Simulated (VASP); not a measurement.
Here is a VASP 6.6.1 calculation.

File INCAR:

```
SYSTEM = Si17PO36
  ALGO = Normal
  EDIFF = 1E-6
  ENCUT = 520
  GGA = PE
  ISIF = 2
  ISMEAR = -1
  LASPH = .TRUE.
  LCHARG = .FALSE.
  LREAL = Auto
  LUSENCCL = .FALSE.
  LWAVE = .FALSE.
  NBANDS = 178
  NELECT = 288.0
  NELM = 60
  PREC = Accurate
  SIGMA = 0.01
```

KPOINTS

```
k-points
0
G
  3 3 2
  0 0 0
```

POSCAR

```
Si17PO36
1.0
    7.3737000000      4.2572076799      0.0000000000
   -7.3737000000      4.2572076799      0.0000000000
    0.0000000000      0.0000000000     10.8182000000
P Si O
1 17 36
Direct
    0.1751535122      0.8248464878      0.1666666667
    0.1787394729      0.8212605271      0.6666666667
    0.5110848261      0.4889151739      0.1666666667
    0.5131902414      0.4868097586      0.6666666667
    0.8454856426      0.1545143574      0.1666666667
    0.8432314886      0.1567685114      0.6666666667
    0.1784465730      0.3556397772      0.3353945210
    0.1793674421      0.3560552597      0.8337927700
    0.5082108271      0.0211656186      0.3350744622
    0.5110644893      0.0203839495      0.8325045554
    0.8409770115      0.6871441404      0.3334164638
    0.8459953713      0.6910371523      0.8312502768
    0.3128558596      0.1590229885     -0.0000831305
    0.3089628477      0.1540046287      0.5020830565
    0.6443602228      0.8215534270     -0.0020611877
    0.6439447403      0.8206325579      0.4995405634
    0.9788343814      0.4917891729     -0.0017411289
    0.9796160505      0.4889355107      0.5008287779
    0.1823668445      0.2292375563      0.4463598110
    0.1787235150      0.2239684279      0.9445378511
    0.5101109741      0.8853929419      0.4383644406
    0.5134085739      0.8932124707      0.9441674366
    0.8553336523      0.5661173102      0.4420805765
    0.8527739661      0.5668527645      0.9444542572
    0.4383880923      0.2859231489      0.1115191870
    0.4403752671      0.2848023555      0.6109608354
    0.7755643405      0.9563584563      0.1063587875
    0.7688839167      0.9555300572      0.6090735687
    0.1094286999      0.6353563720      0.1112914185
    0.1052344644      0.6187581301      0.6121850299
    0.3789936066      0.4837002697      0.2767744938
    0.3813153012      0.4814970133      0.7778713655
    0.7028437168      0.1438349149      0.2713432151
    0.7126615195      0.1529645044      0.7782201402
    0.0471138853      0.8188320076      0.2701053669
    0.0491085173      0.8198111525      0.7779875063
    0.1811679924      0.9528861147      0.0632279665
    0.1801888475      0.9508914827      0.5553458270
    0.5162997303      0.6210063934      0.0565588395
    0.5185029867      0.6186846988      0.5554619678
    0.8561650851      0.2971562832      0.0619901182
    0.8470354956      0.2873384805      0.5551131931
    0.4331472355      0.1472260339      0.3888790761
    0.4338826898      0.1446663477      0.8912527568
    0.7760315721      0.8212764850      0.3887954823
    0.7707624437      0.8176331555      0.8869735223
    0.1067875293      0.4865914261      0.3891658968
    0.1146070581      0.4898890259      0.8949688927
    0.3646436280      0.8905713001      0.2220419149
    0.3812418699      0.8947655356      0.7211483035
    0.7140768511      0.5616119077      0.2218141464
    0.7151976445      0.5596247329      0.7223724979
    0.0436415437      0.2244356595      0.2269745458
    0.0444699428      0.2311160833      0.7242597646
```

Potentials or basis: VASP PAW PBE potentials, release 64 (P, Si, O).

Launch:

```console
$ cat potpaw_PBE.64/P/POTCAR potpaw_PBE.64/Si/POTCAR potpaw_PBE.64/O/POTCAR > POTCAR
$ mpirun -np 1 vasp_std > vasp.out
```

Predict the largest force.

0.131 eV/Å.

Forces on the atoms (eV/Å):
```
P    0.032  0.000  0.000
Si   0.014  0.000  0.000
Si   0.023  0.000  0.000
Si   0.006  0.000  0.000
Si  -0.013  0.000  0.000
Si   0.019  0.000  0.000
Si  -0.004  0.011 -0.004
Si  -0.011  0.006  0.011
Si  -0.005 -0.003 -0.039
Si  -0.016  0.013 -0.001
Si   0.000  0.037 -0.014
Si  -0.006  0.005  0.011
Si   0.000 -0.037  0.014
Si  -0.006 -0.005 -0.011
Si  -0.004 -0.011  0.004
Si  -0.011 -0.006 -0.011
Si  -0.005  0.003  0.039
Si  -0.016 -0.013  0.001
O   -0.005  0.007 -0.003
O   -0.018  0.000 -0.010
O    0.011  0.004  0.012
O   -0.004  0.005 -0.008
O    0.018  0.007  0.008
O   -0.020  0.010 -0.013
O    0.000 -0.008  0.006
O    0.001 -0.012 -0.002
O    0.007 -0.013 -0.007
O   -0.006 -0.007 -0.001
O   -0.090  0.090  0.035
O   -0.003 -0.004 -0.003
O    0.003 -0.006  0.004
O    0.011  0.008 -0.008
O    0.021  0.005 -0.013
O    0.010  0.007 -0.002
O    0.056  0.005 -0.076
O    0.009  0.004 -0.002
O    0.056 -0.005  0.076
O    0.009 -0.004  0.002
O    0.003  0.006 -0.004
O    0.011 -0.008  0.008
O    0.021 -0.005  0.013
O    0.010 -0.007  0.002
O   -0.020 -0.010  0.013
O    0.018 -0.007 -0.008
O   -0.018  0.000  0.010
O   -0.005 -0.007  0.003
O   -0.004 -0.005  0.008
O    0.011 -0.004 -0.012
O   -0.090 -0.090 -0.035
O   -0.003  0.004  0.003
O    0.000  0.008 -0.006
O    0.001  0.012  0.002
O    0.007  0.013  0.007
O   -0.006  0.007  0.001
```

Caveat: the cell carries a net charge on a neutralising background, which shifts energy and pressure.

Timing: the PBE single point behind this (54 atoms in its input) took 3.1 min of wall time on one NVIDIA H100 GPU, with one MPI rank of AMD EPYC 7R13 (Zen 3). The host and GPU were shared, so the time is rough.
